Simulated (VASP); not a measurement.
# SnS2 in VASP: single point with PBE+D4

Aim: the single point of SnS2 with PBE+D4.

All numbers are computed with VASP 6.6.1; they aren't measurements. Logs are shortened: lines on timing, memory, paths and dates and some standing lists are left out, and cuts for length are marked.

## 1. The cell of the first run

The cell holds a slab with vacuum, 3 atoms: a = 3.713 Å, b = 3.713 Å, c = 24.320 Å, α = 90.00°, β = 90.00°, γ = 120.00°.

## 2. Single point, PBE+D4

The input, INCAR:

```
SYSTEM = SnS2
  PREC = Accurate
  ENCUT = 400
  EDIFF = 1E-6
  ISMEAR = 0
  SIGMA = 0.04
  LREAL = .FALSE.
  LASPH = .TRUE.
  NELM = 120
  ALGO = Normal
  ISIF = 2
  LWAVE = .FALSE.
  LCHARG = .TRUE.
  LDIPOL = .TRUE.
  IDIPOL = 3
  DIPOL = 0.5 0.5 0.373
  GGA = PE
  IVDW = 13
  LELF = .TRUE.
  LVHAR = .TRUE.
  LVACPOTAV = .TRUE.
  NBANDS = 20
  GGA_COMPAT = .FALSE.
  NELMDL = -8
```

The input, KPOINTS:

```
regular mesh
0
G
  12 12 1
  0 0 0
```

The input, POSCAR:

```
SnS2
1.0
    3.7126624175      0.0000000000      0.0000000000
   -1.8563312088      3.2152599692      0.0000000000
    0.0000000000      0.0000000000     24.3200000000
S Sn
2 1
Direct
    0.3333333333      0.6666666667      0.3124823985
    0.6666666667      0.3333333333      0.4329822184
    0.0000000000      0.0000000000      0.3726954952
```

Potentials or basis: VASP PAW PBE potentials, release 64 (S, Sn_d).

Command:

```
$ cat potpaw_PBE.64/S/POTCAR potpaw_PBE.64/Sn_d/POTCAR > POTCAR
$ mpirun -np 1 vasp_std > vasp.out
```

OUTCAR:

```text
SYSTEM = SnS2
   PREC = Accurate
   ENCUT = 400
   EDIFF = 1E-6
   ISMEAR = 0
   LREAL = .FALSE.
   LASPH = .TRUE.
   NELM = 120
   ISIF = 2
   GGA = PE
   IVDW = 13
   NELMDL = -8

 ion  position               nearest neighbor table
   1  0.333  0.667  0.312-   3 2.60   3 2.60   3 2.60
   2  0.667  0.333  0.433-   3 2.60   3 2.60   3 2.60
   3  0.000  0.000  0.373-   1 2.60   1 2.60   1 2.60   2 2.60   2 2.60   2 2.60

  LATTYP: Found a hexagonal cell.
 ALAT       =     3.7126624175
 C/A-ratio  =     6.5505551718

  Lattice vectors:

 A1 = (   3.7126624175,   0.0000000000,   0.0000000000)
 A2 = (  -1.8563312088,   3.2152599692,   0.0000000000)
 A3 = (   0.0000000000,   0.0000000000,  24.3200000000)

Analysis of symmetry for initial positions (statically):
=====================================================================
 Subroutine PRICEL returns:
 Original cell was already a primitive cell.

 Routine SETGRP: Setting up the symmetry group for a
 hexagonal supercell.

 Subroutine GETGRP returns: Found  6 space group operations
 (whereof  6 operations were pure point group operations)
 out of a pool of 24 trial point group operations.

The static configuration has the point symmetry C_3v.

Analysis of symmetry for dynamics (positions and initial velocities):
=====================================================================
 Subroutine PRICEL returns:
 Original cell was already a primitive cell.

 Routine SETGRP: Setting up the symmetry group for a
 hexagonal supercell.

 Subroutine GETGRP returns: Found  6 space group operations
 (whereof  6 operations were pure point group operations)
 out of a pool of 24 trial point group operations.

The dynamic configuration has the point symmetry C_3v.

 Subroutine INISYM returns: Found  6 space group operations
 (whereof  6 operations are pure point group operations),
 and found     1 'primitive' translations

----------------------------------------------------------------------------------------

                                     Primitive cell

  volume of cell :     290.3121

  direct lattice vectors                    reciprocal lattice vectors
     3.712662417  0.000000000  0.000000000     0.269348486  0.155508421  0.000000000
    -1.856331209  3.215259969  0.000000000     0.000000000  0.311016841  0.000000000
     0.000000000  0.000000000 24.320000000     0.000000000  0.000000000  0.041118421

  length of vectors
     3.712662417  3.712662417 24.320000000     0.311016841  0.311016841  0.041118421

  position of ions in fractional coordinates (direct lattice)
     0.333333333  0.666666667  0.312482399
     0.666666667  0.333333333  0.432982218
     0.000000000  0.000000000  0.372695495

  ion indices of the primitive-cell ions
   primitive index   ion index
                 1           1
                 2           2
                 3           3

----------------------------------------------------------------------------------------

 KPOINTS: regular mesh

Automatic generation of k-mesh.
 Grid dimensions read from file:
 generate k-points for:   12   12    1

 Generating k-lattice:

  Cartesian coordinates                     Fractional coordinates (reciprocal lattice)
     0.022445707  0.012959035  0.000000000     0.083333333  0.000000000  0.000000000
     0.000000000  0.025918070  0.000000000     0.000000000  0.083333333  0.000000000
     0.000000000  0.000000000  0.041118421     0.000000000  0.000000000  1.000000000

  Length of vectors
     0.025918070  0.025918070  0.041118421

  Shift w.r.t. Gamma in fractional coordinates (k-lattice)
     0.000000000  0.000000000  0.000000000

 Subroutine IBZKPT returns following result:
 ===========================================

 Found     19 irreducible k-points:

 Following reciprocal coordinates:
            Coordinates               Weight
  0.000000  0.000000  0.000000      1.000000
  0.083333 -0.000000  0.000000      6.000000
  0.166667  0.000000  0.000000      6.000000
  0.250000 -0.000000  0.000000      6.000000
  0.333333  0.000000  0.000000      6.000000
  0.416667 -0.000000  0.000000      6.000000
[... 11 lines left out ...]
  0.333333  0.250000  0.000000     12.000000
  0.333333  0.333333  0.000000      2.000000
   k-points           NKPTS =     19   k-points in BZ     NKDIM =     19   number of bands    NBANDS=     20
   number of dos      NEDOS =    301   number of ions     NIONS =      3
   total plane-waves  NPLWV =  92160
   dimension x,y,z NGX =    24 NGY =   24 NGZ =  160
   dimension x,y,z NGXF=    48 NGYF=   48 NGZF=  320
   ions per type =               2   1
   NGX,Y,Z   is equivalent  to a cutoff of  10.75, 10.75, 10.94 a.u.
   NGXF,Y,Z  is equivalent  to a cutoff of  21.49, 21.49, 21.87 a.u.
 SYSTEM =  SnS2
   PREC   = accura    normal or accurate (medium, high low for compatibility)
   ISTART =      0    job   : 0-new  1-cont  2-samecut
   ICHARG =      2    charge: 1-file 2-atom 10-const
   ISPIN  =      1    spin polarized calculation?
   LNONCOLLINEAR =      F non collinear calculations
   LSORBIT =      F    spin-orbit coupling
   LASPH  =      T    aspherical Exc in radial PAW
   ENCUT  =  400.0 eV  29.40 Ry    5.42 a.u.   6.05  6.05 39.66*2*pi/ulx,y,z
   NELM   =    120;   NELMIN=  2; NELMDL= -8     # of ELM steps
   EDIFF  = 0.1E-05   stopping-criterion for ELM
   LREAL  =      F    real-space projection
   EDIFFG = 0.1E-04   stopping-criterion for IOM
   NSW    =      0    number of steps for IOM
   IBRION =     -1    ionic relax: 0-MD 1-quasi-New 2-CG
   NFREE  =      0    steps in history (QN), initial steepest desc. (CG)
   ISIF   =      2    stress and relaxation
   ISYM   =      2    0-nonsym 1-usesym 2-fastsym
   POTIM  = 0.5000    time-step for ionic-motion
   TEBEG  =    0.0;   TEEND  =   0.0 temperature during run
   PSTRESS=    0.0 pullay stress
   NELECT =      26.0000    total number of electrons
   NUPDOWN=      -1.0000    fix difference up-down
   EMIN   =  10.00;   EMAX   =-10.00  energy-range for DOS
   EFERMI =   0.00;   METHOD = LEGACY
   ISMEAR =     0;   SIGMA  =   0.04  broadening in eV -4-tet -1-fermi 0-gaus
   EFERMI_NEDOS =   21; number of points for ismear=-14 and -15
   IALGO  =     38    algorithm
   IMIX   =      4    mixing-type and parameters
     AMIX     =   0.40;   BMIX     =  1.00
     AMIX_MAG =   1.60;   BMIX_MAG =  1.00
  volume/ion in A,a.u.               =      96.77       653.04
  Fermi-wavevector in a.u.,A,eV,Ry     =   0.732449  1.384128  7.299281  0.536482
  Thomas-Fermi vector in A             =   1.824915
   LORBIT       =      0    0 simple, 1 ext, 2 COOP (PROOUT), +10 PAW based schemes
   GGA     = PE    functional components
   LHFCALC =     F    Hartree Fock is set to
   AEXX    =    0.0000 exact exchange contribution
   IVDW    =    13    specifies the selected vdW correction
   LEPSILON=     F    determine dielectric tensor
   LRPA    =     F    only Hartree local field effects (RPA)
 non-spin polarized calculation
 Gauss-broadening in eV      SIGMA  =   0.04
  energy-cutoff  :      400.00
  volume of cell :      290.31
 maximum number of plane-waves:      5358
   NGX = 13   NGY = 13   NGZ = 79

 dipolmoment           0.000000      0.000000     -0.000001 electrons x Angstroem

 number of electron      26.0000016 magnetization

 dipolmoment           0.000000      0.000000      0.000327 electrons x Angstroem

 Free energy of the ion-electron system (eV)
  ---------------------------------------------------
  ext. energy  EPLUGINS =         0.00000000
  ---------------------------------------------------
  free energy    TOTEN  =       -13.21205535 eV

  energy without entropy =      -13.21205535  energy(sigma->0) =      -13.21205535

 E-fermi :  -3.9667     XC(G=0):  -2.7026

 val. band max:       -4.2000990078   @ k =   0.1667   0.0000   0.0000
 cond. band min:      -2.5935453151   @ k =   0.5000  -0.0000   0.0000
 fundamental gap:      1.6065536927
 Fermi energy:        -3.9666773698

 k-point     1 :       0.0000    0.0000    0.0000
  band No.  band energies     occupation
      1     -24.9084      2.00000
      2     -24.9084      2.00000
      3     -24.8766      2.00000
      4     -24.8519      2.00000
      5     -24.8519      2.00000
      6     -17.4186      2.00000
[... 12 lines left out ...]
     19       2.2719      0.00000
     20       2.8492      0.00000

 k-point     2 :       0.0833   -0.0000    0.0000
  band No.  band energies     occupation
      1     -24.9121      2.00000
      2     -24.9050      2.00000
      3     -24.8739      2.00000
      4     -24.8542      2.00000
      5     -24.8516      2.00000
      6     -17.3456      2.00000
[... 12 lines left out ...]
     19       2.4266      0.00000
     20       2.9689      0.00000

 k-point     3 :       0.1667    0.0000    0.0000
  band No.  band energies     occupation
      1     -24.9235      2.00000
      2     -24.8967      2.00000
      3     -24.8676      2.00000
      4     -24.8580      2.00000
      5     -24.8494      2.00000
      6     -17.1307      2.00000
[... 12 lines left out ...]
     19       2.8235      0.00000
     20       3.2992      0.00000

 k-point     4 :       0.2500   -0.0000    0.0000
  band No.  band energies     occupation
      1     -24.9405      2.00000
      2     -24.8887      2.00000
      3     -24.8702      2.00000
      4     -24.8508      2.00000
      5     -24.8432      2.00000
      6     -16.7889      2.00000
[... 314 lines left out ...]
 k-point    18 :       0.3333    0.2500    0.0000
  band No.  band energies     occupation
      1     -24.9460      2.00000
      2     -24.9127      2.00000
      3     -24.8606      2.00000
      4     -24.8411      2.00000
      5     -24.8292      2.00000
      6     -15.4362      2.00000
[... 12 lines left out ...]
     19       4.8650      0.00000
     20       5.1975      0.00000

 k-point    19 :       0.3333    0.3333    0.0000
  band No.  band energies     occupation
      1     -24.9299      2.00000
      2     -24.9297      2.00000
      3     -24.8484      2.00000
      4     -24.8484      2.00000
      5     -24.8333      2.00000
      6     -15.2013      2.00000
[... 12 lines left out ...]
     19       4.9765      0.00000
     20       4.9826      0.00000

------------------------ aborting loop because EDIFF is reached ----------------------------------------

  DFT-D4 for vdW energy calculation

  Edisp (eV):   -0.78366

  FORCE on cell =-STRESS in cart. coord.  units (eV):
  Direction    XX          YY          ZZ          XY          YZ          ZX
  --------------------------------------------------------------------------------------
  -------------------------------------------------------------------------------------
  Total      -0.96430    -0.96430    -0.03604     0.00000     0.00000     0.00000
  in kB      -5.32179    -5.32179    -0.19889     0.00000     0.00000     0.00000
  external pressure =       -3.61 kB  Pullay stress =        0.00 kB

 VOLUME and BASIS-vectors are now :
 -----------------------------------------------------------------------------
  energy-cutoff  :      400.00
  volume of cell :      290.31
      direct lattice vectors                 reciprocal lattice vectors
     3.712662417  0.000000000  0.000000000     0.269348486  0.155508421  0.000000000
    -1.856331209  3.215259969  0.000000000     0.000000000  0.311016841  0.000000000
     0.000000000  0.000000000 24.320000000     0.000000000  0.000000000  0.041118421

 POSITION                                       TOTAL-FORCE (eV/Angst)
 -----------------------------------------------------------------------------------
     -0.00000      2.14351      7.59957        -0.000000      0.000000      0.000030
      1.85633      1.07175     10.53013         0.000000     -0.000000     -0.015950
      0.00000      0.00000      9.06395        -0.000000      0.000000      0.015920
 -----------------------------------------------------------------------------------
    total drift:                                0.000000      0.000000     -0.000342

  FREE ENERGIE OF THE ION-ELECTRON SYSTEM (eV)
  ---------------------------------------------------
  free  energy   TOTEN  =       -13.9957151470 eV

  energy  without entropy=      -13.9957151470  energy(sigma->0) =      -13.99571515

 vacuum level on the upper side and lower side of the slab         2.651         2.646
```

Wall time 94 s (1 thread of Intel Xeon (Emerald Rapids), shared host); peak memory 0.31 GiB.

What came out:

| Quantity | Value |
| --- | --- |
| Free energy | -13.9957 eV |
| Largest force | 0.016 eV/Å |
| Band gap on the k mesh | 1.61 eV (least direct gap 1.82 eV) |
| Dispersion energy per atom | -0.261 eV |

Forces in eV/Å, atoms in the order of the input:
```
S    0.000  0.000  0.000
S    0.000  0.000 -0.016
Sn   0.000  0.000  0.016
```

Caveat: spin-orbit coupling is left out, which moves the levels of the heavy elements.
